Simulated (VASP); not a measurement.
BH7C16, 24 atoms in the cell. The cell holds a slab with vacuum, 24 atoms: a = 5.049 Å, b = 5.049 Å, c = 16.676 Å, α = 90.00°, β = 90.00°, γ = 60.00°. 

```yaml
Program: VASP 6.6.1
Task: single point
Functional: PBE
Potentials_or_basis: VASP PAW PBE potentials, release 64 (H, C, B)
Cutoff: 520 eV
k_mesh: 3 × 3 × 1
Occupations: gaussian, width 0.05 eV
Spin: no spin polarisation
Dipole_correction: no
Further_INCAR_settings: LREAL = Auto; ALGO = Normal; EDIFF = 1e-06; NBANDS = 55
```

Potentials or basis: VASP PAW PBE potentials, release 64 (H, C, B).

Command:

```bash
$ cat potpaw_PBE.64/H/POTCAR potpaw_PBE.64/C/POTCAR potpaw_PBE.64/B/POTCAR > POTCAR
$ mpirun -np 1 vasp_std > vasp.out
```

Hardware: 1 thread of Intel Xeon 8259CL, on a shared host.

Task: How long does it take, and how much memory?

Result: Wall time 9.6 min on 1 thread of Intel Xeon 8259CL, with other jobs on the host, peak memory 0.47 GiB. Counts: scf iterations 23, k points 5.
